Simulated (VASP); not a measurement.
# Sb in VASP: single point with PBE

Aim: the single point of Sb with PBE.

Everything below comes from runs of VASP 6.6.1. Logs are shortened: lines on timing, memory, paths and dates and some standing lists are left out, and cuts for length are marked.

## 1. The cell of the first run

The cell holds a sheet with vacuum, 2 atoms: a = 4.120 Å, b = 4.120 Å, c = 27.100 Å, α = 90.00°, β = 90.00°, γ = 120.00°.

## 2. Single point, PBE

Contents of INCAR:

```
SYSTEM = Sb
PREC     = Accurate       ! precision mode
ENCUT    = 400            ! plane-wave cutoff, eV
EDIFF    = 1E-6           ! SCF threshold, eV
ISMEAR   = 0              ! smearing method
SIGMA    = 0.03           ! smearing width, eV
LREAL    = .FALSE.        ! projectors in reciprocal space
LASPH    = .TRUE.         ! aspherical terms in the spheres
NELM     = 120            ! most SCF steps
ALGO     = Normal         ! electronic algorithm
ISIF     = 2              ! what is computed and relaxed
LWAVE    = .FALSE.        ! write WAVECAR
LCHARG   = .FALSE.        ! write CHGCAR
LDIPOL   = .TRUE.       
IDIPOL   = 3            
DIPOL    = 0.5 0.5 0.289
GGA      = PE             ! functional
NBANDS   = 22             ! bands
GGA_COMPAT= .FALSE.      
NELMDL   = -8
```

Contents of KPOINTS:

```
Automatic mesh
0
G
  12 12 1
  0 0 0
```

Contents of POSCAR:

```
Sb
1.0
    4.1204333459      0.0000000000      0.0000000000
   -2.0602166730      3.5683999522      0.0000000000
    0.0000000000      0.0000000000     27.1000000030
Sb
2
Direct
    0.3333333333      0.6666666667      0.2585945618
    0.6666666667      0.3333333333      0.3188962131
```

Potentials or basis: VASP PAW PBE potentials, release 64 (Sb_d_GW).

Launch:

```bash
cat potpaw_PBE.64/Sb_d_GW/POTCAR > POTCAR
mpirun -np 1 vasp_std > vasp.out
```

OUTCAR:

```text
SYSTEM = Sb
   PREC = Accurate
   ENCUT = 400
   EDIFF = 1E-6
   ISMEAR = 0
   LREAL = .FALSE.
   LASPH = .TRUE.
   NELM = 120
   ISIF = 2
   GGA = PE
   NELMDL = -8

 ion  position               nearest neighbor table
   1  0.333  0.667  0.259-   2 2.89   2 2.89   2 2.89
   2  0.667  0.333  0.319-   1 2.89   1 2.89   1 2.89

  LATTYP: Found a hexagonal cell.
 ALAT       =     4.1204333459
 C/A-ratio  =     6.5769781302

  Lattice vectors:

 A1 = (   4.1204333459,   0.0000000000,   0.0000000000)
 A2 = (  -2.0602166730,   3.5683999522,   0.0000000000)
 A3 = (   0.0000000000,   0.0000000000,  27.1000000030)

Analysis of symmetry for initial positions (statically):
=====================================================================
 Subroutine PRICEL returns:
 Original cell was already a primitive cell.

 Routine SETGRP: Setting up the symmetry group for a
 hexagonal supercell.

 Subroutine GETGRP returns: Found 12 space group operations
 (whereof  6 operations were pure point group operations)
 out of a pool of 24 trial point group operations.

The static configuration has the point symmetry C_3v.
 The point group associated with its full space group is D_3d.

Analysis of symmetry for dynamics (positions and initial velocities):
=====================================================================
 Subroutine PRICEL returns:
 Original cell was already a primitive cell.

 Routine SETGRP: Setting up the symmetry group for a
 hexagonal supercell.

 Subroutine GETGRP returns: Found 12 space group operations
 (whereof  6 operations were pure point group operations)
 out of a pool of 24 trial point group operations.

The dynamic configuration has the point symmetry C_3v.
 The point group associated with its full space group is D_3d.

 Subroutine INISYM returns: Found 12 space group operations
 (whereof  6 operations are pure point group operations),
 and found     1 'primitive' translations

----------------------------------------------------------------------------------------

                                     Primitive cell

  volume of cell :     398.4609

  direct lattice vectors                    reciprocal lattice vectors
     4.120433346  0.000000000  0.000000000     0.242692920  0.140118823  0.000000000
    -2.060216673  3.568399952  0.000000000     0.000000000  0.280237645  0.000000000
     0.000000000  0.000000000 27.100000003     0.000000000  0.000000000  0.036900369

  length of vectors
     4.120433346  4.120433346 27.100000003     0.280237645  0.280237645  0.036900369

  position of ions in fractional coordinates (direct lattice)
     0.333333333  0.666666667  0.258594562
     0.666666667  0.333333333  0.318896213

  ion indices of the primitive-cell ions
   primitive index   ion index
                 1           1
                 2           2

----------------------------------------------------------------------------------------

 KPOINTS: Automatic mesh

Automatic generation of k-mesh.
 Grid dimensions read from file:
 generate k-points for:   12   12    1

 Generating k-lattice:

  Cartesian coordinates                     Fractional coordinates (reciprocal lattice)
     0.020224410  0.011676569  0.000000000     0.083333333  0.000000000  0.000000000
     0.000000000  0.023353137  0.000000000     0.000000000  0.083333333  0.000000000
     0.000000000  0.000000000  0.036900369     0.000000000  0.000000000  1.000000000

  Length of vectors
     0.023353137  0.023353137  0.036900369

  Shift w.r.t. Gamma in fractional coordinates (k-lattice)
     0.000000000  0.000000000  0.000000000

 Subroutine IBZKPT returns following result:
 ===========================================

 Found     19 irreducible k-points:

 Following reciprocal coordinates:
            Coordinates               Weight
  0.000000  0.000000  0.000000      1.000000
  0.083333  0.000000  0.000000      6.000000
  0.166667  0.000000  0.000000      6.000000
  0.250000 -0.000000  0.000000      6.000000
  0.333333  0.000000  0.000000      6.000000
  0.416667  0.000000  0.000000      6.000000
[... 11 lines left out ...]
  0.333333  0.250000  0.000000     12.000000
  0.333333  0.333333  0.000000      2.000000
   k-points           NKPTS =     19   k-points in BZ     NKDIM =     19   number of bands    NBANDS=     22
   number of dos      NEDOS =    301   number of ions     NIONS =      2
   total plane-waves  NPLWV = 141120
   dimension x,y,z NGX =    28 NGY =   28 NGZ =  180
   dimension x,y,z NGXF=    56 NGYF=   56 NGZF=  360
   ions per type =               2
   NGX,Y,Z   is equivalent  to a cutoff of  11.30, 11.30, 11.04 a.u.
   NGXF,Y,Z  is equivalent  to a cutoff of  22.59, 22.59, 22.08 a.u.
 SYSTEM =  Sb
   PREC   = accura    normal or accurate (medium, high low for compatibility)
   ISTART =      0    job   : 0-new  1-cont  2-samecut
   ICHARG =      2    charge: 1-file 2-atom 10-const
   ISPIN  =      1    spin polarized calculation?
   LNONCOLLINEAR =      F non collinear calculations
   LSORBIT =      F    spin-orbit coupling
   LASPH  =      T    aspherical Exc in radial PAW
   ENCUT  =  400.0 eV  29.40 Ry    5.42 a.u.   6.72  6.72 44.19*2*pi/ulx,y,z
   NELM   =    120;   NELMIN=  2; NELMDL= -8     # of ELM steps
   EDIFF  = 0.1E-05   stopping-criterion for ELM
   LREAL  =      F    real-space projection
   EDIFFG = 0.1E-04   stopping-criterion for IOM
   NSW    =      0    number of steps for IOM
   IBRION =     -1    ionic relax: 0-MD 1-quasi-New 2-CG
   NFREE  =      0    steps in history (QN), initial steepest desc. (CG)
   ISIF   =      2    stress and relaxation
   ISYM   =      2    0-nonsym 1-usesym 2-fastsym
   POTIM  = 0.5000    time-step for ionic-motion
   TEBEG  =    0.0;   TEEND  =   0.0 temperature during run
   PSTRESS=    0.0 pullay stress
   NELECT =      30.0000    total number of electrons
   NUPDOWN=      -1.0000    fix difference up-down
   EMIN   =  10.00;   EMAX   =-10.00  energy-range for DOS
   EFERMI =   0.00;   METHOD = LEGACY
   ISMEAR =     0;   SIGMA  =   0.03  broadening in eV -4-tet -1-fermi 0-gaus
   EFERMI_NEDOS =   21; number of points for ismear=-14 and -15
   IALGO  =     38    algorithm
   IMIX   =      4    mixing-type and parameters
     AMIX     =   0.40;   BMIX     =  1.00
     AMIX_MAG =   1.60;   BMIX_MAG =  1.00
  volume/ion in A,a.u.               =     199.23      1344.47
  Fermi-wavevector in a.u.,A,eV,Ry     =   0.691279  1.306328  6.501770  0.477867
  Thomas-Fermi vector in A             =   1.772885
   LORBIT       =      0    0 simple, 1 ext, 2 COOP (PROOUT), +10 PAW based schemes
   GGA     = PE    functional components
   LHFCALC =     F    Hartree Fock is set to
   AEXX    =    0.0000 exact exchange contribution
   IVDW    =     0    specifies the selected vdW correction
   LEPSILON=     F    determine dielectric tensor
   LRPA    =     F    only Hartree local field effects (RPA)
 non-spin polarized calculation
 Gauss-broadening in eV      SIGMA  =   0.03
  energy-cutoff  :      400.00
  volume of cell :      398.46
 maximum number of plane-waves:      7281
 NGX is ok and might be reduce to    28

 dipolmoment           0.000000      0.000000     -0.000000 electrons x Angstroem

 number of electron      29.9999967 magnetization

 dipolmoment           0.000000      0.000000      0.000001 electrons x Angstroem

 Free energy of the ion-electron system (eV)
  ---------------------------------------------------
  ext. energy  EPLUGINS =         0.00000000
  ---------------------------------------------------
  free energy    TOTEN  =        -8.15297560 eV

  energy without entropy =       -8.15297560  energy(sigma->0) =       -8.15297560

 E-fermi :  -3.1915     XC(G=0):  -2.0452

 val. band max:       -3.4035953048   @ k =   0.0000   0.0000   0.0000
 cond. band min:      -2.0948633048   @ k =   0.3333   0.0000   0.0000
 fundamental gap:      1.3087320000
 Fermi energy:        -3.1915035347

 k-point     1 :       0.0000    0.0000    0.0000
  band No.  band energies     occupation
      1     -31.9486      2.00000
      2     -31.9486      2.00000
      3     -31.8773      2.00000
      4     -31.8773      2.00000
      5     -31.8300      2.00000
      6     -31.7700      2.00000
[... 14 lines left out ...]
     21       1.5950      0.00000
     22       1.8930      0.00000

 k-point     2 :       0.0833    0.0000    0.0000
  band No.  band energies     occupation
      1     -31.9481      2.00000
      2     -31.9450      2.00000
      3     -31.8768      2.00000
      4     -31.8750      2.00000
      5     -31.8291      2.00000
      6     -31.7716      2.00000
[... 14 lines left out ...]
     21       1.6769      0.00000
     22       1.9768      0.00000

 k-point     3 :       0.1667    0.0000    0.0000
  band No.  band energies     occupation
      1     -31.9468      2.00000
      2     -31.9349      2.00000
      3     -31.8753      2.00000
      4     -31.8686      2.00000
      5     -31.8262      2.00000
      6     -31.7761      2.00000
[... 14 lines left out ...]
     21       1.9126      0.00000
     22       2.2167      0.00000

 k-point     4 :       0.2500   -0.0000    0.0000
  band No.  band energies     occupation
      1     -31.9450      2.00000
      2     -31.9194      2.00000
      3     -31.8729      2.00000
      4     -31.8586      2.00000
      5     -31.8213      2.00000
      6     -31.7835      2.00000
[... 14 lines left out ...]
     21       2.2970      0.00000
     22       2.5859      0.00000

 k-point     5 :       0.3333    0.0000    0.0000
  band No.  band energies     occupation
      1     -31.9432      2.00000
      2     -31.9022      2.00000
      3     -31.8679      2.00000
      4     -31.8463      2.00000
      5     -31.8151      2.00000
      6     -31.7933      2.00000
[... 292 lines left out ...]
 k-point    17 :       0.2500    0.2500    0.0000
  band No.  band energies     occupation
      1     -31.9422      2.00000
      2     -31.8737      2.00000
      3     -31.8597      2.00000
      4     -31.8383      2.00000
      5     -31.8149      2.00000
      6     -31.8024      2.00000
[... 14 lines left out ...]
     21       3.4149      0.00000
     22       3.4629      0.00000

 k-point    18 :       0.3333    0.2500    0.0000
  band No.  band energies     occupation
      1     -31.9417      2.00000
      2     -31.8636      2.00000
      3     -31.8483      2.00000
      4     -31.8314      2.00000
      5     -31.8259      2.00000
      6     -31.8002      2.00000
[... 14 lines left out ...]
     21       3.6937      0.00000
     22       4.0870      0.00000

 k-point    19 :       0.3333    0.3333    0.0000
  band No.  band energies     occupation
      1     -31.9416      2.00000
      2     -31.8477      2.00000
      3     -31.8477      2.00000
      4     -31.8456      2.00000
      5     -31.8129      2.00000
      6     -31.8128      2.00000
[... 14 lines left out ...]
     21       3.9082      0.00000
     22       4.4470      0.00000

------------------------ aborting loop because EDIFF is reached ----------------------------------------

 vacuum level on the upper side and lower side of the slab       (xc-potential included)        -0.009        -0.009

  FORCE on cell =-STRESS in cart. coord.  units (eV):
  Direction    XX          YY          ZZ          XY          YZ          ZX
  --------------------------------------------------------------------------------------
  -------------------------------------------------------------------------------------
  Total       -0.1070607     -0.1070607     -0.1212837      0.0000000      0.0000000      0.0000000
  in kB       -0.4304819     -0.4304819     -0.4876714      0.0000000      0.0000000      0.0000000
  external PRESSURE =      -0.4495451 kB  Pullay stress =       0.0000000 kB

 VOLUME and BASIS-vectors are now :
 -----------------------------------------------------------------------------
  energy-cutoff  :      400.00
  volume of cell :      398.46
      direct lattice vectors                 reciprocal lattice vectors
     4.120433346  0.000000000  0.000000000     0.242692920  0.140118823  0.000000000
    -2.060216673  3.568399952  0.000000000     0.000000000  0.280237645  0.000000000
     0.000000000  0.000000000 27.100000003     0.000000000  0.000000000  0.036900369

 POSITION                                       TOTAL-FORCE (eV/Angst)
 -----------------------------------------------------------------------------------
     -0.00000      2.37893      7.00791         0.000000      0.000000     -0.000148
      2.06022      1.18947      8.64209        -0.000000      0.000000      0.000148
 -----------------------------------------------------------------------------------
    total drift:                               -0.000000      0.000000      0.000128

  FREE ENERGIE OF THE ION-ELECTRON SYSTEM (eV)
  ---------------------------------------------------
  free  energy   TOTEN  =        -8.1529755993 eV

  energy  without entropy=       -8.1529755993  energy(sigma->0) =       -8.15297560

 vacuum level on the upper side and lower side of the slab         1.430         1.430
```

Run time: 3.2 min. Hardware: 1 thread of AMD EPYC 7R13 (Zen 3), shared host; peak memory 0.4 GiB.

What came out:

```
Free energy            : -8.1530 eV
Band gap on the k mesh : 1.31 eV (least direct gap 1.59 eV)
```

Caveat: spin-orbit coupling is left out, which moves the levels of the heavy elements.
